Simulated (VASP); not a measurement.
# InSe in VASP: single point with PBEsol

Aim: the single point of InSe with PBEsol.

Everything below comes from runs of VASP 6.6.1. Logs are shortened: lines on timing, memory, paths and dates and some standing lists are left out, and cuts for length are marked.

### 1 The cell of the first run

The cell holds a sheet with vacuum, 4 atoms: a = 3.950 Å, b = 3.950 Å, c = 21.355 Å, α = 90.00°, β = 90.00°, γ = 120.00°.

### 2 Single point, PBEsol

File INCAR:

```
SYSTEM = InSe
ALGO     = Normal         ! electronic algorithm
DIPOL    = 0.5 0.5 0.500
EDIFF    = 1E-6           ! SCF threshold, eV
ENCUT    = 400            ! plane-wave cutoff, eV
GGA      = PS             ! functional
GGA_COMPAT= .FALSE.      
IDIPOL   = 3            
ISIF     = 2              ! what is computed and relaxed
ISMEAR   = 0              ! smearing method
LASPH    = .TRUE.         ! aspherical terms in the spheres
LCHARG   = .FALSE.        ! write CHGCAR
LDIPOL   = .TRUE.       
LREAL    = .FALSE.        ! projectors in reciprocal space
LWAVE    = .FALSE.        ! write WAVECAR
NBANDS   = 27             ! bands
NELM     = 120            ! most SCF steps
NELMDL   = -8           
PREC     = Accurate       ! precision mode
SIGMA    = 0.03           ! smearing width, eV
```

File KPOINTS:

```
k-points
0
G
  12 12 1
  0 0 0
```

File POSCAR:

```
InSe
1.0
    3.9499756426      0.0000000000      0.0000000000
   -1.9749878213      3.4207792508      0.0000000000
    0.0000000000      0.0000000000     21.3546554325
Se In
2 2
Direct
    0.6666666667      0.3333333333      0.3746255717
    0.6666666667      0.3333333333      0.6253744283
    0.3333333333      0.6666666667      0.4355342122
    0.3333333333      0.6666666667      0.5644657878
```

Potentials or basis: VASP PAW PBE potentials, release 64 (Se, In_d).

Run with:

```console
$ cat potpaw_PBE.64/Se/POTCAR potpaw_PBE.64/In_d/POTCAR > POTCAR
$ mpirun -np 1 vasp_std > vasp.out
```

OUTCAR:

```text
SYSTEM = InSe
   EDIFF = 1E-6
   ENCUT = 400
   GGA = PS
   ISIF = 2
   ISMEAR = 0
   LASPH = .TRUE.
   LREAL = .FALSE.
   NELM = 120
   NELMDL = -8
   PREC = Accurate

 ion  position               nearest neighbor table
   1  0.667  0.333  0.375-   3 2.63   3 2.63   3 2.63
   2  0.667  0.333  0.625-   4 2.63   4 2.63   4 2.63
   3  0.333  0.667  0.436-   1 2.63   1 2.63   1 2.63   4 2.75
   4  0.333  0.667  0.564-   2 2.63   2 2.63   2 2.63   3 2.75

  LATTYP: Found a hexagonal cell.
 ALAT       =     3.9499756426
 C/A-ratio  =     5.4062752191

  Lattice vectors:

 A1 = (   3.9499756426,   0.0000000000,   0.0000000000)
 A2 = (  -1.9749878213,   3.4207792508,   0.0000000000)
 A3 = (   0.0000000000,   0.0000000000,  21.3546554325)

Analysis of symmetry for initial positions (statically):
=====================================================================
 Subroutine PRICEL returns:
 Original cell was already a primitive cell.

 Routine SETGRP: Setting up the symmetry group for a
 hexagonal supercell.

 Subroutine GETGRP returns: Found 12 space group operations
 (whereof 12 operations were pure point group operations)
 out of a pool of 24 trial point group operations.

The static configuration has the point symmetry D_3h.

Analysis of symmetry for dynamics (positions and initial velocities):
=====================================================================
 Subroutine PRICEL returns:
 Original cell was already a primitive cell.

 Routine SETGRP: Setting up the symmetry group for a
 hexagonal supercell.

 Subroutine GETGRP returns: Found 12 space group operations
 (whereof 12 operations were pure point group operations)
 out of a pool of 24 trial point group operations.

The dynamic configuration has the point symmetry D_3h.

 Subroutine INISYM returns: Found 12 space group operations
 (whereof 12 operations are pure point group operations),
 and found     1 'primitive' translations

----------------------------------------------------------------------------------------

                                     Primitive cell

  volume of cell :     288.5440

  direct lattice vectors                    reciprocal lattice vectors
     3.949975643  0.000000000  0.000000000     0.253166118  0.146165526  0.000000000
    -1.974987821  3.420779251  0.000000000     0.000000000  0.292331053  0.000000000
     0.000000000  0.000000000 21.354655432     0.000000000  0.000000000  0.046828196

  length of vectors
     3.949975643  3.949975643 21.354655432     0.292331053  0.292331053  0.046828196

  position of ions in fractional coordinates (direct lattice)
     0.666666667  0.333333333  0.374625572
     0.666666667  0.333333333  0.625374428
     0.333333333  0.666666667  0.435534212
     0.333333333  0.666666667  0.564465788

  ion indices of the primitive-cell ions
   primitive index   ion index
                 1           1
                 2           2
                 3           3
                 4           4

----------------------------------------------------------------------------------------

 KPOINTS: k-points

Automatic generation of k-mesh.
 Grid dimensions read from file:
 generate k-points for:   12   12    1

 Generating k-lattice:

  Cartesian coordinates                     Fractional coordinates (reciprocal lattice)
     0.021097177  0.012180461  0.000000000     0.083333333  0.000000000  0.000000000
     0.000000000  0.024360921  0.000000000     0.000000000  0.083333333  0.000000000
     0.000000000  0.000000000  0.046828196     0.000000000  0.000000000  1.000000000

  Length of vectors
     0.024360921  0.024360921  0.046828196

  Shift w.r.t. Gamma in fractional coordinates (k-lattice)
     0.000000000  0.000000000  0.000000000

 Subroutine IBZKPT returns following result:
 ===========================================

 Found     19 irreducible k-points:

 Following reciprocal coordinates:
            Coordinates               Weight
  0.000000  0.000000  0.000000      1.000000
  0.083333  0.000000  0.000000      6.000000
  0.166667  0.000000  0.000000      6.000000
  0.250000  0.000000  0.000000      6.000000
  0.333333  0.000000  0.000000      6.000000
  0.416667  0.000000  0.000000      6.000000
[... 11 lines left out ...]
  0.333333  0.250000  0.000000     12.000000
  0.333333  0.333333  0.000000      2.000000
   k-points           NKPTS =     19   k-points in BZ     NKDIM =     19   number of bands    NBANDS=     27
   number of dos      NEDOS =    301   number of ions     NIONS =      4
   total plane-waves  NPLWV = 109760
   dimension x,y,z NGX =    28 NGY =   28 NGZ =  140
   dimension x,y,z NGXF=    56 NGYF=   56 NGZF=  280
   ions per type =               2   2
   NGX,Y,Z   is equivalent  to a cutoff of  11.78, 11.78, 10.90 a.u.
   NGXF,Y,Z  is equivalent  to a cutoff of  23.57, 23.57, 21.80 a.u.
 SYSTEM =  InSe
   PREC   = accura    normal or accurate (medium, high low for compatibility)
   ISTART =      0    job   : 0-new  1-cont  2-samecut
   ICHARG =      2    charge: 1-file 2-atom 10-const
   ISPIN  =      1    spin polarized calculation?
   LNONCOLLINEAR =      F non collinear calculations
   LSORBIT =      F    spin-orbit coupling
   LASPH  =      T    aspherical Exc in radial PAW
   ENCUT  =  400.0 eV  29.40 Ry    5.42 a.u.   6.44  6.44 34.82*2*pi/ulx,y,z
   NELM   =    120;   NELMIN=  2; NELMDL= -8     # of ELM steps
   EDIFF  = 0.1E-05   stopping-criterion for ELM
   LREAL  =      F    real-space projection
   EDIFFG = 0.1E-04   stopping-criterion for IOM
   NSW    =      0    number of steps for IOM
   IBRION =     -1    ionic relax: 0-MD 1-quasi-New 2-CG
   NFREE  =      0    steps in history (QN), initial steepest desc. (CG)
   ISIF   =      2    stress and relaxation
   ISYM   =      2    0-nonsym 1-usesym 2-fastsym
   POTIM  = 0.5000    time-step for ionic-motion
   TEBEG  =    0.0;   TEEND  =   0.0 temperature during run
   PSTRESS=    0.0 pullay stress
   NELECT =      38.0000    total number of electrons
   NUPDOWN=      -1.0000    fix difference up-down
   EMIN   =  10.00;   EMAX   =-10.00  energy-range for DOS
   EFERMI =   0.00;   METHOD = LEGACY
   ISMEAR =     0;   SIGMA  =   0.03  broadening in eV -4-tet -1-fermi 0-gaus
   EFERMI_NEDOS =   21; number of points for ismear=-14 and -15
   IALGO  =     38    algorithm
   IMIX   =      4    mixing-type and parameters
     AMIX     =   0.40;   BMIX     =  1.00
     AMIX_MAG =   1.60;   BMIX_MAG =  1.00
  volume/ion in A,a.u.               =      72.14       486.80
  Fermi-wavevector in a.u.,A,eV,Ry     =   0.832911  1.573974  9.438919  0.693741
  Thomas-Fermi vector in A             =   1.946047
   LORBIT       =      0    0 simple, 1 ext, 2 COOP (PROOUT), +10 PAW based schemes
   GGA     = PS    functional components
   LHFCALC =     F    Hartree Fock is set to
   AEXX    =    0.0000 exact exchange contribution
   IVDW    =     0    specifies the selected vdW correction
   LEPSILON=     F    determine dielectric tensor
   LRPA    =     F    only Hartree local field effects (RPA)
 non-spin polarized calculation
 Gauss-broadening in eV      SIGMA  =   0.03
  energy-cutoff  :      400.00
  volume of cell :      288.54
 maximum number of plane-waves:      5289
 NGX is ok and might be reduce to    28

 dipolmoment           0.000000      0.000000      0.000000 electrons x Angstroem

 number of electron      38.0000019 magnetization

 dipolmoment           0.000000      0.000000     -0.000000 electrons x Angstroem

 Free energy of the ion-electron system (eV)
  ---------------------------------------------------
  ext. energy  EPLUGINS =         0.00000000
  ---------------------------------------------------
  free energy    TOTEN  =       -15.54679521 eV

  energy without entropy =      -15.54679521  energy(sigma->0) =      -15.54679521

 E-fermi :  -2.2132     XC(G=0):  -4.0567

 val. band max:       -2.3421114772   @ k =   0.1667   0.0000   0.0000
 cond. band min:      -0.5072316303   @ k =   0.0000   0.0000   0.0000
 fundamental gap:      1.8348798469
 Fermi energy:        -2.2131539343

 k-point     1 :       0.0000    0.0000    0.0000
  band No.  band energies     occupation
      1     -16.2730      2.00000
      2     -16.0645      2.00000
      3     -16.0645      2.00000
      4     -15.9693      2.00000
      5     -15.9693      2.00000
      6     -15.9603      2.00000
[... 19 lines left out ...]
     26       4.1296      0.00000
     27       4.2288      0.00000

 k-point     2 :       0.0833    0.0000    0.0000
  band No.  band energies     occupation
      1     -16.2728      2.00000
      2     -16.0971      2.00000
      3     -16.0633      2.00000
      4     -16.0084      2.00000
      5     -15.9635      2.00000
      6     -15.9626      2.00000
[... 19 lines left out ...]
     26       3.9193      0.00000
     27       4.2543      0.00000

 k-point     3 :       0.1667    0.0000    0.0000
  band No.  band energies     occupation
      1     -16.2785      2.00000
      2     -16.1639      2.00000
      3     -16.0934      2.00000
      4     -16.0611      2.00000
      5     -15.9690      2.00000
      6     -15.9478      2.00000
[... 19 lines left out ...]
     26       3.8542      0.00000
     27       4.6020      0.00000

 k-point     4 :       0.2500    0.0000    0.0000
  band No.  band energies     occupation
      1     -16.3136      2.00000
      2     -16.2052      2.00000
      3     -16.1810      2.00000
      4     -16.0603      2.00000
      5     -15.9776      2.00000
      6     -15.9263      2.00000
[... 19 lines left out ...]
     26       4.0774      0.00000
     27       4.9083      0.00000

 k-point     5 :       0.3333    0.0000    0.0000
  band No.  band energies     occupation
      1     -16.3691      2.00000
      2     -16.2511      2.00000
      3     -16.2110      2.00000
      4     -16.0613      2.00000
      5     -15.9861      2.00000
      6     -15.9051      2.00000
[... 19 lines left out ...]
     26       4.4823      0.00000
     27       5.3551      0.00000

 k-point     6 :       0.4167    0.0000    0.0000
  band No.  band energies     occupation
      1     -16.4102      2.00000
      2     -16.2954      2.00000
      3     -16.2087      2.00000
      4     -16.0628      2.00000
      5     -15.9922      2.00000
      6     -15.8899      2.00000
[... 294 lines left out ...]
      1     -16.4221      2.00000
      2     -16.3134      2.00000
      3     -16.2064      2.00000
      4     -16.0787      2.00000
      5     -15.9789      2.00000
      6     -15.8955      2.00000
[... 19 lines left out ...]
     26       5.3344      0.00000
     27       5.9161      0.00000

 k-point    17 :       0.2500    0.2500    0.0000
  band No.  band energies     occupation
      1     -16.4061      2.00000
      2     -16.2984      2.00000
      3     -16.2080      2.00000
      4     -16.0813      2.00000
      5     -15.9713      2.00000
      6     -15.9076      2.00000
[... 19 lines left out ...]
     26       5.3100      0.00000
     27       5.4223      0.00000

 k-point    18 :       0.3333    0.2500    0.0000
  band No.  band energies     occupation
      1     -16.4203      2.00000
      2     -16.3150      2.00000
      3     -16.2058      2.00000
      4     -16.0872      2.00000
      5     -15.9667      2.00000
      6     -15.9086      2.00000
[... 19 lines left out ...]
     26       5.6288      0.00000
     27       5.6317      0.00000

 k-point    19 :       0.3333    0.3333    0.0000
  band No.  band energies     occupation
      1     -16.4231      2.00000
      2     -16.3195      2.00000
      3     -16.2050      2.00000
      4     -16.0914      2.00000
      5     -15.9597      2.00000
      6     -15.9150      2.00000
[... 19 lines left out ...]
     26       5.5536      0.00000
     27       5.8447      0.00000

------------------------ aborting loop because EDIFF is reached ----------------------------------------

 vacuum level on the upper side and lower side of the slab       (xc-potential included)        -0.139        -0.139

  FORCE on cell =-STRESS in cart. coord.  units (eV):
  Direction    XX          YY          ZZ          XY          YZ          ZX
  --------------------------------------------------------------------------------------
  -------------------------------------------------------------------------------------
  Total        0.8631763      0.8631763      0.4289210      0.0000000      0.0000000      0.0000000
  in kB        4.7928966      4.7928966      2.3816385      0.0000000      0.0000000      0.0000000
  external PRESSURE =       3.9891439 kB  Pullay stress =       0.0000000 kB

 VOLUME and BASIS-vectors are now :
 -----------------------------------------------------------------------------
  energy-cutoff  :      400.00
  volume of cell :      288.54
      direct lattice vectors                 reciprocal lattice vectors
     3.949975643  0.000000000  0.000000000     0.253166118  0.146165526  0.000000000
    -1.974987821  3.420779251  0.000000000     0.000000000  0.292331053  0.000000000
     0.000000000  0.000000000 21.354655432     0.000000000  0.000000000  0.046828196

 POSITION                                       TOTAL-FORCE (eV/Angst)
 -----------------------------------------------------------------------------------
      1.97499      1.14026      8.00000        -0.000000     -0.000000     -0.081355
      1.97499      1.14026     13.35466        -0.000000     -0.000000      0.081355
     -0.00000      2.28052      9.30068         0.000000      0.000000     -0.015041
     -0.00000      2.28052     12.05397         0.000000      0.000000      0.015041
 -----------------------------------------------------------------------------------
    total drift:                                0.000001     -0.000001     -0.000000

  FREE ENERGIE OF THE ION-ELECTRON SYSTEM (eV)
  ---------------------------------------------------
  free  energy   TOTEN  =       -15.5467952104 eV

  energy  without entropy=      -15.5467952104  energy(sigma->0) =      -15.54679521

 vacuum level on the upper side and lower side of the slab         3.608         3.608
```

It took 4.8 min on 1 thread of Intel Xeon (Emerald Rapids), shared host; peak memory 0.36 GiB.

Results:

| Property | Result |
| --- | --- |
| Free energy | -15.5468 eV |
| Largest force | 0.081 eV/Å |
| Band gap on the k mesh | 1.83 eV (least direct gap 1.92 eV) |

Forces on the atoms (eV/Å):
```
Se   0.000  0.000 -0.081
Se   0.000  0.000  0.081
In   0.000  0.000 -0.015
In   0.000  0.000  0.015
```

Caveat: the PAW data sets were made with another functional, which shifts forces and pressure a little; spin-orbit coupling is left out, which moves the levels of the heavy elements.
